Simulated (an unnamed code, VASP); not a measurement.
## ScAl5N6 in VASP and in the unnamed code

Contents of INCAR:

```
ALGO = Normal ; EDIFF = 1E-6
ENCUT = 600 ; GGA = RE
GGA_COMPAT = False ; ISIF = 2
ISMEAR = 0 ; LASPH = True
LCHARG = False ; LREAL = False
LWAVE = False ; NBANDS = 40
NELM = 120 ; PREC = Accurate
SIGMA = 0.02
```

The input KPOINTS:

```
k-points
0
Gamma
  10 6 4
```

Contents of POSCAR:

```
ScAl5N6
1.0
    2.9253223494      0.0000000000      0.0000000000
    0.0000000000      4.2010671333      0.0000000000
    0.0000000000      0.0000000000      8.7931030509
Sc Al N
1 5 6
Direct
    0.5000000000      0.5000000000      0.5000000000
    0.0000000000      0.0000000000      0.0000000000
    0.0000000000      0.0000000000      0.3264870844
    0.0000000000      0.0000000000      0.6735129156
    0.5000000000      0.5000000000      0.8380667590
    0.5000000000      0.5000000000      0.1619332410
    0.0000000000      0.5000000000      0.3178365433
    0.0000000000      0.5000000000      0.6821634567
    0.5000000000      0.0000000000      0.8359549879
    0.0000000000      0.5000000000      0.0000000000
    0.5000000000      0.0000000000      0.1640450121
    0.5000000000      0.0000000000      0.5000000000
```

Input for the unnamed code:

```yaml
crystal:
  lattice:
    - [2.9253223494, 0.0, 0.0]
    - [0.0, 4.2010671333, 0.0]
    - [0.0, 0.0, 8.7931030509]
  atoms:
    - { symbol: Sc, position: [0.5, 0.5, 0.5] }
    - { symbol: Al, position: [0.0, 0.0, 0.0] }
    - { symbol: Al, position: [0.0, 0.0, 0.3264870844] }
    - { symbol: Al, position: [0.0, 0.0, 0.6735129156] }
    - { symbol: Al, position: [0.5, 0.5, 0.838066759] }
    - { symbol: Al, position: [0.5, 0.5, 0.161933241] }
    - { symbol: "N", position: [0.0, 0.5, 0.3178365433] }
    - { symbol: "N", position: [0.0, 0.5, 0.6821634567] }
    - { symbol: "N", position: [0.5, 0.0, 0.8359549879] }
    - { symbol: "N", position: [0.0, 0.5, 0.0] }
    - { symbol: "N", position: [0.5, 0.0, 0.1640450121] }
    - { symbol: "N", position: [0.5, 0.0, 0.5] }
basis:
  ecutwfc: 420
kpoints:
  mp_grid: { grid: [10, 6, 4] }
hamiltonian:
  xc: revpbe
scf:
  occupations: { method: gaussian, width: 0.02 }
output:
  forces: true
  eigenvalues: true
  stress: true
```

Alike in both runs: task single point; functional revPBE; k mesh 10 × 6 × 4; occupations gaussian, width 0.02 eV; no spin polarisation.

```csv
,VASP,unnamed code
version,VASP 6.6.1,unnamed code
potentials or method,"VASP PAW PBE potentials, release 64 (Sc_sv, Al, N)","scalar-relativistic, plane waves, PAW"
plane-wave cutoff (eV),600,420
valence electrons in the cell,56,56
```

The unnamed code gave:

```
gap on the k mesh at the Fermi level (eV)                     : 1.93
pressure (GPa)                                                : 3.3
traceless stress, the component that is largest in VASP (GPa) : -0.01
rms of the force components (eV/Å)                            : 0.003
```

Task: Which values does VASP return?

Result: gap on the k mesh at the Fermi level (eV): 1.91; pressure (GPa): 3.2; traceless stress, the component that is largest in VASP (GPa): -0.09; rms of the force components (eV/Å): 0.022.

VASP's potentials were made for PBE, not for revPBE. Atom by atom the forces differ by 0.021 eV/Å (rms over components).

Cost of the runs:

- unnamed code: 40 s of wall time on 1 thread of an Intel Xeon at 2.5 GHz (Skylake/Cascade Lake), started by `dft run input.yaml --threads 1 --pin off --max-ram 2560MiB --backend cpu --events-out ev --progress --plain --runs-dir out`.

Each time is that of a single run on a shared host, so it is rough. A run may also have computed things that aren't shown. The unnamed code was a development build. These times show the scale of the cost.
